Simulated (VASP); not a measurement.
Set up this calculation in VASP 6.6.1, as the native input.

```
Task                   : single point
Functional             : PBE
Potentials or basis    : VASP PAW PBE potentials, release 64 (H, C)
Cutoff                 : 520 eV
k mesh                 : 3 × 3 × 1
Occupations            : fermi-dirac, width 0.05 eV
Spin                   : collinear spin
Starting moments       : [0.0, 0.0, 0.0, 0.0, 0.0, 0.0, 0.0, 0.0, 0.0, 0.06, 0.09, 0.06, 0.06, 0.0, 0.0, 0.0, 0.0, 0.0, 0.33, 0.33, 0.33] μB
Dipole correction      : no
Further INCAR settings : ALGO = Normal; EDIFF = 1e-06; NBANDS = 54; NELMDL = -8
```

The structure of H5C16 lies in POSCAR:

```
H5C16
1.0
    5.0487420000      0.0000000000      0.0000000000
    2.5243710000      4.3723390000      0.0000000000
    0.0000000000      0.0000000000     16.6764260000
H C
5 16
Direct
    0.1666667848      0.1666666285      0.0599648870
    0.6666667848      0.1666666285      0.0599648870
    0.1666666285      0.6666667429      0.0599648870
    0.6666666285      0.6666667429      0.0599648870
    0.5000318797      0.4999328735      0.3480180945
    0.1666667848      0.1666666285      0.1259263226
    0.6666667848      0.1666666285      0.1259263226
    0.1666666285      0.6666667429      0.1259263226
    0.6666666285      0.6666667429      0.1259263226
   -0.1666666285      0.3333332571      0.1568253294
    0.3333333715      0.3333332571      0.1568253294
   -0.1666667848      0.8333333715      0.1568253294
    0.3333332152      0.8333333715      0.1568253294
   -0.1660840553      0.3330693251      0.2528083056
    0.3330116469      0.3330636074      0.2528075260
   -0.1666876385      0.8333830016      0.2541990712
    0.3330572207      0.8338905103      0.2528151416
    0.0005964676      0.0006241511      0.2749282730
    0.4987857053      0.0006214065      0.2749277333
    0.0005873174      0.4988247709      0.2749262342
    0.5000125947      0.4999635207      0.2820718300
```

These files were run (other wordings do the same):

INCAR

```
ALGO = Normal
EDIFF = 1E-6
ENCUT = 520
GGA = PE
GGA_COMPAT = False
ISIF = 2
ISMEAR = -1
ISPIN = 2
LASPH = True
LCHARG = False
LORBIT = 11
LREAL = False
LWAVE = False
MAGMOM = 0 0 0 0 0 0 0 0 0 0.06 0.09 0.06 0.06 0 0 0 0 0 0.33 0.33 0.33
NBANDS = 54
NELM = 200
NELMDL = -8
PREC = Accurate
SIGMA = 0.05
```

KPOINTS

```
k-points
0
Gamma
  3 3 1
```

Potentials or basis: VASP PAW PBE potentials, release 64 (H, C).

Command:

```console
$ cat potpaw_PBE.64/H/POTCAR potpaw_PBE.64/C/POTCAR > POTCAR
$ mpirun -np 1 vasp_std > vasp.out
```

It gave:

```yaml
Largest_force: 1.495 eV/Å
Band_gap_on_the_k_mesh: 0.96 eV (least direct gap 1.33 eV)
Net_moment: 1.00 μB per cell
Site_moments: H +0.00, +0.01, -0.00 (each value once); C -0.00, +0.01, -0.02, +0.00, +0.07, +0.04, -0.01, -0.39, +0.41 (each value once) μB
Valence_electrons_inside_the_program's_atomic_spheres: H 0.69; C 2.59, 2.53, 2.54, 2.52, 2.57 (each value once)
```

Caveat: the k points lie up to 0.48 Å⁻¹ apart; there is no dipole correction, which matters where the two faces differ.

Wall time 19 min on 1 thread of Oxide Virtual Turin-like Processor, on a shared host, peak memory 0.62 GiB.
